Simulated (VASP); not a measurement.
K3Li:

```xyz
4
Lattice="6.1852 0.0000 0.0000 0.0000 6.1852 0.0000 0.0000 0.0000 6.1852" Properties=species:S:1:pos:R:3 pbc="T T T"
K     0.0000    3.0926    3.0926
K     3.0926    0.0000    3.0926
K     3.0926    3.0926    0.0000
Li    0.1500   -0.1500    0.1500
```

* Program: VASP 6.6.1
* Task: relaxation of the atoms
* Functional: PBEsol
* Dispersion: D3(BJ)
* Potentials or basis: VASP PAW PBE potentials, release 64 (K_sv, Li_sv)
* Cutoff: 520 eV
* k mesh: 3 × 3 × 3
* Occupations: fermi-dirac, width 0.1 eV
* Spin: no spin polarisation

At the start: pressure -0.4 GPa; volume 59.16 Å³/atom.

Problem. Where does the relaxation end?

Solution. Over 9 steps the energy falls by 2.3 meV/atom at a fixed cell; space group R3m (No. 160, to 0.1 Å) before, Pm-3m (No. 221, to 0.1 Å).

Step by step:
```tsv
step	energy change (eV)	largest force on free atoms (eV/Å)	pressure (GPa)
1	0.0000	0.0764	-0.43
2	-0.0003	0.0747	-0.43
3	-0.0013	0.0704	-0.44
4	-0.0031	0.0618	-0.44
5	-0.0059	0.0456	-0.45
6	-0.0085	0.0144	-0.45
7	-0.0085	0.0170	-0.45
8	-0.0088	0.0135	-0.45
9	-0.0093	0.0082	-0.45
```

Final structure:
```
K Li
1.0
     6.18520    0.00000    0.00000
     0.00000    6.18520    0.00000
     0.00000    0.00000    6.18520
K Li
3 1
Direct
  0.00000 0.50000 0.50000
  0.50218 0.99572 0.50560
  0.50218 0.49440 0.00428
  0.00485 0.99639 0.00361
```

Caveat: the cutoff is under 1.25 times the usual one of these potentials, so pressure, stress and relaxed cells hold a basis-set (Pulay) error; the PAW data sets were made with another functional, which shifts forces and pressure a little.

The PBEsol+D3(BJ) relaxation behind this (4 atoms in its input) took 7.1 min of wall time on one MPI rank of Intel Xeon (Emerald Rapids). Launch command: `mpirun -np 1 vasp_std > vasp.out`. The host was shared with other jobs.
